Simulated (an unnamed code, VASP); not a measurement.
# MgSe in VASP and in the unnamed code

```
CELL_PARAMETERS angstrom
0.01855 2.97974 2.96119
2.97974 0.01855 2.96119
2.99830 2.99830 0.00000
ATOMIC_POSITIONS crystal
Mg 0.00121 0.00121 0.99879
Se 0.24879 0.24879 0.25121
```

Change from the starting cell: strained cell.

Alike in both runs: functional PBEsol; k mesh 6 × 6 × 6; occupations gaussian, width 0.02 eV; no spin polarisation.

The unnamed code relaxed the structure, and its values are those at the end. VASP's run is a single point on that final structure, the one shown.

```csv
,VASP,unnamed code
version,VASP 6.6.1,unnamed code
potentials or method,"VASP PAW PBE potentials, release 64 (Mg, Se)","scalar-relativistic, plane waves, PAW"
plane-wave cutoff (eV),600,420
valence electrons in the cell,8,26
```

VASP gave:

| Property | Result |
| --- | --- |
| gap on the k mesh at the Fermi level (eV) | 2.47 |
| least direct gap on the mesh (eV) | 2.47 |
| pressure (GPa) | -0.2 |

What did the unnamed code give for the same quantities?

gap on the k mesh at the Fermi level (eV): 2.46; least direct gap on the mesh (eV): 2.46; pressure (GPa): -0.2.

VASP's potentials were made for PBE, not for PBEsol. The functional is the same, so the differences come from potentials, cutoffs and numerics. VASP's potentials hold 8 valence electrons a cell and the unnamed code's 26, so a difference there can come from the potentials and not from the codes. The unnamed code's warnings: stress scf threshold loose.

Cost of the runs:

|  | VASP | unnamed code |
| --- | --- | --- |
| wall time | not given | 6.6 s |
| run on | 1 core | 4 threads |
| processor | Intel Xeon 8259CL | Arm Neoverse N1 |
| launch command | `mpirun -np 1 vasp_std > vasp.out` | `dft run input.yaml --threads 4 --pin off --max-ram 8192MiB --backend cpu --events-out ev --progress --plain --runs-dir out` |

Each time is that of a single run on a host shared with other jobs, which can slow it. The unnamed code's time covers its whole relaxation, of 4 steps. The unnamed code was a development build. These times show the scale of the cost.
